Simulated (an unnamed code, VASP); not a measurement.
## ZrH in VASP and in the unnamed code

File INCAR:

```
ALGO = Normal
EDIFF = 1E-6
ENCUT = 500
GGA = PS
GGA_COMPAT = F
ISIF = 2
ISMEAR = -1
LASPH = T
LCHARG = T
LELF = T
LREAL = F
LVHAR = T
LWAVE = F
NBANDS = 21
NELM = 120
PREC = Accurate
SIGMA = 0.02
```

Contents of KPOINTS:

```
k-points
0
Gamma
  9 9 6
```

POSCAR

```
ZrH
1.0
    3.3076475325      0.0000000000      0.0000000000
    0.0000000000      3.3076475325      0.0000000000
    0.0000000000      0.0000000000      4.9480000000
Zr H
2 2
Direct
    0.0000000000      0.5000000000      0.0000000000
    0.5000000000      0.0000000000      0.5000000000
    0.0000000000      0.0000000000      0.7500000000
    0.0000000000      0.0000000000      0.2500000000
```

Input for the unnamed code:

```yaml
crystal:
  lattice:
    - [3.3076475325, 0.0, 0.0]
    - [0.0, 3.3076475325, 0.0]
    - [0.0, 0.0, 4.948]
  atoms:
    - { symbol: Zr, position: [0.0, 0.5, 0.0] }
    - { symbol: Zr, position: [0.5, 0.0, 0.5] }
    - { symbol: H, position: [0.0, 0.0, 0.75] }
    - { symbol: H, position: [0.0, 0.0, 0.25] }
kpoints:
  mp_grid: { grid: [9, 9, 6] }
  band_path:
    path:
      - [0.0, 0.0, 0.0]
      - [0.0, 0.5, 0.0]
      - [0.5, 0.5, 0.0]
      - [0.0, 0.0, 0.0]
      - [0.0, 0.0, 0.5]
      - [0.0, 0.5, 0.5]
      - [0.5, 0.5, 0.5]
      - [0.0, 0.0, 0.5]
      - [0.0, 0.5, 0.0]
    npoints: 5
scf:
  occupations: { method: fermi_dirac, width: 0.02 }
hamiltonian:
  xc: pbesol
  pseudopotentials: { kind: all_electron, lapw: { basis_error: 0.0005 } }
output:
  forces: true
  stress: true
  eigenvalues: true
```

Change from the starting cell: equal xx and yy strain of +2 %.

Alike in both runs: task single point; functional PBEsol; k mesh 9 × 9 × 6; occupations fermi-dirac, width 0.02 eV; no spin polarisation.

|  | VASP | unnamed code |
| --- | --- | --- |
| version | VASP 6.6.1 | unnamed code |
| potentials or method | VASP PAW PBE potentials, release 64 (Zr_sv, H), cutoff 500 eV | all-electron LAPW, scalar-relativistic |

```tsv
	VASP	unnamed code	unnamed code less VASP
pressure (GPa)	-6.6	-6.6	-0.01
traceless stress, the component that is largest in VASP (GPa)	1.27	1.27	+0.003
```

VASP's potentials were made for PBE, not for PBEsol. The unnamed code ran all-electron here, and VASP with PAW potentials.

Time and hardware:

|  | VASP | unnamed code |
| --- | --- | --- |
| wall time | not given | 18 s |
| run on | 1 core | 1 thread |
| processor | Intel Xeon 8259CL | Intel Xeon 6975P-C (Granite Rapids) |
| launch command | `mpirun -np 1 vasp_std > vasp.out` | `dft run input.yaml --threads 1 --pin off --max-ram 4096MiB --backend cpu --events-out ev --progress --plain --runs-dir out` |

Each time is that of a single run on a shared host, so it is rough. A time includes anything else that the run computed. The unnamed code was a development build. These times show the scale of the cost.
